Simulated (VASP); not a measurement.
# PmS (Fm-3m) in VASP: a series of runs

The runs below take PmS through single point, with PBE.

All numbers are computed with VASP 6.6.1; they aren't measurements. Logs are shortened: lines on timing, memory, paths and dates and some standing lists are left out, and cuts for length are marked.

### Step 1. The cell of the first run

The structure is cubic, space group Fm-3m (No. 225). The conventional cell has a = 5.697 Å, b = 5.697 Å, c = 5.697 Å, α = 90.00°, β = 90.00°, γ = 90.00°. Within 3.8 Å of Pm (site symmetry m-3m) lie 6 S at 2.85 Å. S (site symmetry m-3m) has 6 Pm at 2.85 Å within 3.8 Å.

### Step 2. Single point, PBE, collinear spin, ferromagnetic start

INCAR reads:

```
  ALGO = Normal
  EDIFF = 1E-6
  ENCUT = 600
  GGA = PE
  GGA_COMPAT = F
  ISIF = 2
  ISMEAR = 0
  ISPIN = 2
  LASPH = T
  LCHARG = F
  LMAXMIX = 6
  LORBIT = 11
  LREAL = F
  LWAVE = F
  MAGMOM = 4 0
  NBANDS = 22
  NELM = 200
  PREC = Accurate
  SIGMA = 0.05
```

KPOINTS reads:

```
k-points
0
Gamma
  8 8 8
```

POSCAR reads:

```
PmS
1.0
    0.0000000000      2.8484763017      2.8484763017
    2.8484763017      0.0000000000      2.8484763017
    2.8484763017      2.8484763017      0.0000000000
Pm S
1 1
Direct
    0.0000000000      0.0000000000      0.0000000000
    0.5000000000      0.5000000000      0.5000000000
```

Potentials or basis: VASP PAW PBE potentials, release 64 (Pm, S).

Launch:

```
> cat potpaw_PBE.64/Pm/POTCAR potpaw_PBE.64/S/POTCAR > POTCAR
> mpirun -np 1 vasp_std > vasp.out
```

OUTCAR:

```text
EDIFF = 1E-6
   ENCUT = 600
   GGA = PE
   ISIF = 2
   ISMEAR = 0
   ISPIN = 2
   LASPH = T
   LORBIT = 11
   LREAL = F
   NELM = 200
   PREC = Accurate

 ion  position               nearest neighbor table
   1  0.000  0.000  0.000-   2 2.85   2 2.85   2 2.85   2 2.85   2 2.85   2 2.85
   2  0.500  0.500  0.500-   1 2.85   1 2.85   1 2.85   1 2.85   1 2.85   1 2.85

  LATTYP: Found a face centered cubic cell.
 ALAT       =     5.6969526034

  Lattice vectors:

 A1 = (   0.0000000000,   2.8484763017,   2.8484763017)
 A2 = (   2.8484763017,   0.0000000000,   2.8484763017)
 A3 = (   2.8484763017,   2.8484763017,   0.0000000000)

Analysis of symmetry for initial positions (statically):
=====================================================================
 Subroutine PRICEL returns:
 Original cell was already a primitive cell.

 Routine SETGRP: Setting up the symmetry group for a
 face centered cubic supercell.

 Subroutine GETGRP returns: Found 48 space group operations
 (whereof 48 operations were pure point group operations)
 out of a pool of 48 trial point group operations.

The static configuration has the point symmetry O_h .

Analysis of symmetry for dynamics (positions and initial velocities):
=====================================================================
 Subroutine PRICEL returns:
 Original cell was already a primitive cell.

 Routine SETGRP: Setting up the symmetry group for a
 face centered cubic supercell.

 Subroutine GETGRP returns: Found 48 space group operations
 (whereof 48 operations were pure point group operations)
 out of a pool of 48 trial point group operations.

The dynamic configuration has the point symmetry O_h .

Analysis of structural, dynamic, and magnetic symmetry:
=====================================================================
 Subroutine PRICEL returns:
 Original cell was already a primitive cell.

 Routine SETGRP: Setting up the symmetry group for a
 face centered cubic supercell.

 Subroutine GETGRP returns: Found 48 space group operations
 (whereof 48 operations were pure point group operations)
 out of a pool of 48 trial point group operations.

The overall configuration has the point symmetry O_h .

 Subroutine INISYM returns: Found 48 space group operations
 (whereof 48 operations are pure point group operations),
 and found     1 'primitive' translations

----------------------------------------------------------------------------------------

                                     Primitive cell

  volume of cell :      46.2240

  direct lattice vectors                    reciprocal lattice vectors
     0.000000000  2.848476302  2.848476302    -0.175532442  0.175532442  0.175532442
     2.848476302  0.000000000  2.848476302     0.175532442 -0.175532442  0.175532442
     2.848476302  2.848476302  0.000000000     0.175532442  0.175532442 -0.175532442

  length of vectors
     4.028353818  4.028353818  4.028353818     0.304031107  0.304031107  0.304031107

  position of ions in fractional coordinates (direct lattice)
     0.000000000  0.000000000  0.000000000
     0.500000000  0.500000000  0.500000000

  ion indices of the primitive-cell ions
   primitive index   ion index
                 1           1
                 2           2

----------------------------------------------------------------------------------------

 KPOINTS: k-points

Automatic generation of k-mesh.
 Grid dimensions read from file:
 generate k-points for:    8    8    8

 Generating k-lattice:

  Cartesian coordinates                     Fractional coordinates (reciprocal lattice)
    -0.021941555  0.021941555  0.021941555     0.125000000  0.000000000  0.000000000
     0.021941555 -0.021941555  0.021941555     0.000000000  0.125000000  0.000000000
     0.021941555  0.021941555 -0.021941555     0.000000000  0.000000000  0.125000000

  Length of vectors
     0.038003888  0.038003888  0.038003888

  Shift w.r.t. Gamma in fractional coordinates (k-lattice)
     0.000000000  0.000000000  0.000000000

 Subroutine IBZKPT returns following result:
 ===========================================

 Found     29 irreducible k-points:

 Following reciprocal coordinates:
            Coordinates               Weight
  0.000000  0.000000  0.000000      1.000000
  0.125000  0.000000  0.000000      8.000000
  0.250000  0.000000  0.000000      8.000000
  0.375000  0.000000  0.000000      8.000000
  0.500000  0.000000  0.000000      4.000000
  0.125000  0.125000  0.000000      6.000000
[... 16 lines left out ...]
  0.500000  0.250000  0.125000     48.000000
 -0.375000  0.250000  0.125000     24.000000
 [... further k-points ...]
   k-points           NKPTS =     29   k-points in BZ     NKDIM =     29   number of bands    NBANDS=     22
   number of dos      NEDOS =    301   number of ions     NIONS =      2
   total plane-waves  NPLWV =  32768
   dimension x,y,z NGX =    32 NGY =   32 NGZ =   32
   dimension x,y,z NGXF=    64 NGYF=   64 NGZF=   64
   ions per type =               1   1
   NGX,Y,Z   is equivalent  to a cutoff of  13.21, 13.21, 13.21 a.u.
   NGXF,Y,Z  is equivalent  to a cutoff of  26.41, 26.41, 26.41 a.u.
 SYSTEM =  unknown system
   PREC   = accura    normal or accurate (medium, high low for compatibility)
   ISTART =      0    job   : 0-new  1-cont  2-samecut
   ICHARG =      2    charge: 1-file 2-atom 10-const
   ISPIN  =      2    spin polarized calculation?
   LNONCOLLINEAR =      F non collinear calculations
   LSORBIT =      F    spin-orbit coupling
   LASPH  =      T    aspherical Exc in radial PAW
   ENCUT  =  600.0 eV  44.10 Ry    6.64 a.u.   8.05  8.05  8.05*2*pi/ulx,y,z
   NELM   =    200;   NELMIN=  2; NELMDL= -5     # of ELM steps
   EDIFF  = 0.1E-05   stopping-criterion for ELM
   LREAL  =      F    real-space projection
   EDIFFG = 0.1E-04   stopping-criterion for IOM
   NSW    =      0    number of steps for IOM
   IBRION =     -1    ionic relax: 0-MD 1-quasi-New 2-CG
   NFREE  =      0    steps in history (QN), initial steepest desc. (CG)
   ISIF   =      2    stress and relaxation
   ISYM   =      2    0-nonsym 1-usesym 2-fastsym
   POTIM  = 0.5000    time-step for ionic-motion
   TEBEG  =    0.0;   TEEND  =   0.0 temperature during run
   PSTRESS=    0.0 pullay stress
   NELECT =      21.0000    total number of electrons
   NUPDOWN=      -1.0000    fix difference up-down
   EMIN   =  10.00;   EMAX   =-10.00  energy-range for DOS
   EFERMI =   0.00;   METHOD = LEGACY
   ISMEAR =     0;   SIGMA  =   0.05  broadening in eV -4-tet -1-fermi 0-gaus
   EFERMI_NEDOS =   21; number of points for ismear=-14 and -15
   IALGO  =     38    algorithm
   IMIX   =      4    mixing-type and parameters
     AMIX     =   0.40;   BMIX     =  1.00
     AMIX_MAG =   1.60;   BMIX_MAG =  1.00
  volume/ion in A,a.u.               =      23.11       155.97
  Fermi-wavevector in a.u.,A,eV,Ry     =   1.258516  2.378250 21.549749  1.583862
  Thomas-Fermi vector in A             =   2.392121
   LORBIT       =     11    0 simple, 1 ext, 2 COOP (PROOUT), +10 PAW based schemes
   GGA     = PE    functional components
   LHFCALC =     F    Hartree Fock is set to
   AEXX    =    0.0000 exact exchange contribution
   IVDW    =     0    specifies the selected vdW correction
   LEPSILON=     F    determine dielectric tensor
   LRPA    =     F    only Hartree local field effects (RPA)
 spin polarized calculation
 Gauss-broadening in eV      SIGMA  =   0.05
  energy-cutoff  :      600.00
  volume of cell :       46.22
 maximum number of plane-waves:      1572
   NGX = 17   NGY = 17   NGZ = 17

 number of electron      21.0000000 magnetization       4.7434606

 Free energy of the ion-electron system (eV)
  ---------------------------------------------------
  ext. energy  EPLUGINS =         0.00000000
  ---------------------------------------------------
  free energy    TOTEN  =       -16.21607227 eV

  energy without entropy =      -16.20228250  energy(sigma->0) =      -16.20917738

 E-fermi :   7.4312     XC(G=0): -10.4070

 val. band max:        7.4244748537   @ k =   0.5000   0.0000   0.0000
 cond. band min:       7.4320843719   @ k =   0.3750   0.1250   0.0000
 fundamental gap:      0.0076095182
 Fermi energy:         7.4311564973

 spin component 1

 k-point     1 :       0.0000    0.0000    0.0000
  band No.  band energies     occupation
      1     -31.2369      1.00000
      2     -11.5223      1.00000
      3     -11.5223      1.00000
      4     -11.5223      1.00000
      5      -6.4388      1.00000
      6       4.4796      1.00000
[... 14 lines left out ...]
     21       9.1555      0.00000
     22      15.0694      0.00000
[... 552 lines left out ...]
  band No.  band energies     occupation
      1     -31.1905      1.00000
      2     -12.1389      1.00000
      3     -11.7240      1.00000
      4     -11.6269      1.00000
      5      -5.3956      1.00000
      6       2.2373      1.00000
[... 14 lines left out ...]
     21      14.3402      0.00000
     22      15.8662      0.00000

 [... further k-points ...]

 spin component 2

 k-point     1 :       0.0000    0.0000    0.0000
  band No.  band energies     occupation
      1     -29.1641      1.00000
      2     -10.0081      1.00000
      3     -10.0081      1.00000
      4     -10.0081      1.00000
      5      -6.4067      1.00000
      6       4.6523      1.00000
[... 14 lines left out ...]
     21      10.8322      0.00000
     22      15.9769      0.00000
[... 552 lines left out ...]
  band No.  band energies     occupation
      1     -29.1071      1.00000
      2     -10.8094      1.00000
      3     -10.2440      1.00000
      4     -10.1293      1.00000
      5      -5.2739      1.00000
      6       2.4918      1.00000
[... 14 lines left out ...]
     21      15.1142      0.00000
     22      16.5524      0.00000

 [... further k-points ...]

------------------------ aborting loop because EDIFF is reached ----------------------------------------

  FORCE on cell =-STRESS in cart. coord.  units (eV):
  Direction    XX          YY          ZZ          XY          YZ          ZX
  --------------------------------------------------------------------------------------
  -------------------------------------------------------------------------------------
  Total        0.8752508      0.8752508      0.8752508     -0.0000000      0.0000000      0.0000000
  in kB       30.3371841     30.3371841     30.3371841     -0.0000000      0.0000000      0.0000000
  external PRESSURE =      30.3371841 kB  Pullay stress =       0.0000000 kB

 VOLUME and BASIS-vectors are now :
 -----------------------------------------------------------------------------
  energy-cutoff  :      600.00
  volume of cell :       46.22
      direct lattice vectors                 reciprocal lattice vectors
     0.000000000  2.848476302  2.848476302    -0.175532442  0.175532442  0.175532442
     2.848476302  0.000000000  2.848476302     0.175532442 -0.175532442  0.175532442
     2.848476302  2.848476302  0.000000000     0.175532442  0.175532442 -0.175532442

 POSITION                                       TOTAL-FORCE (eV/Angst)
 -----------------------------------------------------------------------------------
      0.00000      0.00000      0.00000         0.000000      0.000000     -0.000000
      2.84848      2.84848      2.84848        -0.000000     -0.000000      0.000000
 -----------------------------------------------------------------------------------
    total drift:                                0.000000     -0.000000     -0.000000

  FREE ENERGIE OF THE ION-ELECTRON SYSTEM (eV)
  ---------------------------------------------------
  free  energy   TOTEN  =       -16.2160722650 eV

  energy  without entropy=      -16.2022824959  energy(sigma->0) =      -16.20917738

 total charge

# of ion       s       p       d       f       tot
--------------------------------------------------
    1        2.001   5.569   0.444   4.409  12.422
    2        1.321   2.459   0.000   0.000   3.780
--------------------------------------------------
tot          3.322   8.027   0.444   4.409  16.202

 magnetization (x)

# of ion       s       p       d       f       tot
--------------------------------------------------
    1       -0.017   0.008   0.089   4.345   4.424
    2       -0.008  -0.067   0.000   0.000  -0.074
--------------------------------------------------
tot         -0.025  -0.059   0.089   4.345   4.350
```

Run time: 67 s. Hardware: 1 thread of Intel Xeon (Emerald Rapids), shared host; peak memory 0.24 GiB.

Results:

| Quantity | Value |
| --- | --- |
| Free energy | -16.2161 eV |
| Pressure | 3.0 GPa |
| Net moment | 4.74 μB per cell |
| Site moments | Pm +4.42; S -0.07 μB |
| Valence electrons inside the program's atomic spheres | Pm 12.42; S 3.78 |

Caveat: the magnetic or orbital state may not be the lowest; the cell stands under pressure; spin-orbit coupling is left out, which moves the levels of the heavy elements; semilocal functionals describe open f shells poorly, which spoils levels, moments and volumes. With open d or f shells a metallic result of PBE can be an artefact of self-interaction; +U or a hybrid may open a gap.

### Step 3. Single point, PBE, collinear spin

INCAR reads:

```
SYSTEM = PmS
ALGO = Normal
EDIFF = 1E-6
ENCUT = 600
GGA = PE
GGA_COMPAT = .False.
ISIF = 2
ISMEAR = 0
ISPIN = 2
LASPH = .True.
LCHARG = .False.
LMAXMIX = 6
LORBIT = 11
LREAL = .False.
LWAVE = .False.
MAGMOM = 4.42 -0.04
NBANDS = 22
NELM = 200
PREC = Accurate
SIGMA = 0.05
```

KPOINTS reads:

```
k-points
0
Gamma
  8 8 8
  0 0 0
```

POSCAR is that of step 2.

Potentials or basis: VASP PAW PBE potentials, release 64 (Pm, S).

Launch:

```
> cat potpaw_PBE.64/Pm/POTCAR potpaw_PBE.64/S/POTCAR > POTCAR
> mpirun -np 1 vasp_std > vasp.out
```

Run time: 67 s. Hardware: 1 thread of Intel Xeon (Emerald Rapids), shared host; peak memory 0.24 GiB.

Results (log left out):

```yaml
Free_energy: -16.2161 eV
Pressure: 3.0 GPa
Net_moment: 4.74 μB per cell
Site_moments: Pm +4.42; S -0.07 μB
Valence_electrons_inside_the_program's_atomic_spheres: Pm 12.42; S 3.78
```

Levels at points of the mesh, in eV from the Fermi level:
Spin up:
```tsv
k point	band 9	band 10	band 11	band 12	band 13	band 14	band 15	band 16	band 17	band 18
(0.00, 0.00, 0.00)	-0.43	-0.43	-0.43	0.08	0.57	0.57	0.57	0.67	0.67	0.67
(0.50, 0.00, 0.00)	-0.63	-0.63	-0.43	-0.18	-0.01	-0.01	0.31	3.46	3.51	3.81
(0.50, 0.50, 0.00)	-1.51	-0.59	-0.41	-0.41	-0.05	0.25	0.25	0.36	3.03	4.29
```
Spin down:
```tsv
k point	band 4	band 5	band 6	band 7	band 8	band 9	band 10	band 11	band 12	band 13
(0.00, 0.00, 0.00)	-17.44	-13.84	-2.78	-2.78	-2.78	1.32	1.32	1.32	2.18	2.30
(0.50, 0.00, 0.00)	-17.49	-12.32	-5.57	-4.25	-4.25	2.06	2.75	2.80	2.80	3.00
(0.50, 0.50, 0.00)	-17.67	-13.54	-3.61	-2.99	-2.99	-0.89	2.62	2.77	2.99	2.99
```

Caveat: the magnetic or orbital state may not be the lowest; the cell stands under pressure; spin-orbit coupling is left out, which moves the levels of the heavy elements; semilocal functionals describe open f shells poorly, which spoils levels, moments and volumes. With open d or f shells a metallic result of PBE can be an artefact of self-interaction; +U or a hybrid may open a gap.

### Step 4. Single point, PBE, collinear spin

This run uses another cell than the first one, of 24.50 Å³/atom.

INCAR reads:

```
SYSTEM = PmS
PREC = Accurate
ENCUT = 600
EDIFF = 1E-6
ISMEAR = 0
SIGMA = 0.05
LREAL = .False.
LASPH = .True.
NELM = 200
ALGO = Normal
ISIF = 2
LWAVE = .False.
LCHARG = .False.
ISPIN = 2
MAGMOM = 4.42 -0.04
LORBIT = 11
LMAXMIX = 6
GGA = PE
NBANDS = 22
GGA_COMPAT = .False.
```

KPOINTS reads:

```
regular mesh
0
Gamma
  8 8 8
  0 0 0
```

POSCAR reads:

```
PmS
1.0
    0.0000000000      2.9043429616      2.9043429616
    2.9043429616      0.0000000000      2.9043429616
    2.9043429616      2.9043429616      0.0000000000
Pm S
1 1
Direct
    0.0000000000      0.0000000000      0.0000000000
    0.5000000000      0.5000000000      0.5000000000
```

Launch:

```
> cat potpaw_PBE.64/Pm/POTCAR potpaw_PBE.64/S/POTCAR > POTCAR
> mpirun -np 1 vasp_std > vasp.out
```

It took 91 s on 1 thread of Intel Xeon (Emerald Rapids), shared host; peak memory 0.28 GiB.

The run converged. Its results:

```yaml
Free_energy: -16.2369 eV
Pressure: -0.6 GPa
Net_moment: 4.86 μB per cell
Site_moments: Pm +4.49; S -0.07 μB
Valence_electrons_inside_the_program's_atomic_spheres: Pm 12.40; S 3.76
```

Levels at points of the mesh, in eV from the Fermi level:
Spin up:
```
           k point  band 11  band 12  band 13  band 14  band 15  band 16
(0.00, 0.00, 0.00)    -0.44     0.08     0.48     0.48     0.48     0.64
(0.50, 0.00, 0.00)    -0.44    -0.18    -0.01    -0.01     0.29     3.16
(0.50, 0.50, 0.00)    -0.42    -0.42    -0.05     0.20     0.20     0.34
```
Spin down:
```csv
k point,band 4,band 5,band 6,band 7,band 8,band 9,band 10,band 11,band 12,band 13
"(0.00, 0.00, 0.00)",-17.55,-13.77,-2.84,-2.84,-2.84,1.33,1.33,1.33,1.93,2.23
"(0.50, 0.00, 0.00)",-17.60,-12.49,-5.46,-4.17,-4.17,2.10,2.77,2.85,2.85,3.04
"(0.50, 0.50, 0.00)",-17.74,-13.48,-3.74,-3.08,-3.08,-0.75,2.63,2.81,3.02,3.02
```

Caveat: the magnetic or orbital state may not be the lowest; spin-orbit coupling is left out, which moves the levels of the heavy elements; semilocal functionals describe open f shells poorly, which spoils levels, moments and volumes. With open d or f shells a metallic result of PBE can be an artefact of self-interaction; +U or a hybrid may open a gap.

### Step 5. The runs side by side

```csv
spin,cell,gap on the mesh (eV),pressure (GPa),moment (μB)
"collinear, ferromagnetic start","a = 4.028 Å, angles 60.0°, 2 atoms",none,3.0,4.74
collinear,"a = 4.028 Å, angles 60.0°, 2 atoms",none,3.0,4.74
collinear,"a = 4.107 Å, angles 60.0°, 2 atoms",none,-0.6,4.86
```

Alike in all rows: task single point; level PBE; potentials or basis VASP PAW PBE potentials, release 64 (Pm, S); k mesh 8 × 8 × 8; cutoff (eV) 600; smearing gaussian 0.05 eV.

Caveats: the magnetic or orbital state may not be the lowest; spin-orbit coupling is left out, which moves the levels of the heavy elements; semilocal functionals describe open f shells poorly, which spoils levels, moments and volumes; the cell stands under pressure (at least some runs).

Total energies depend on the potentials used, so only differences within one code and one set of settings carry meaning.
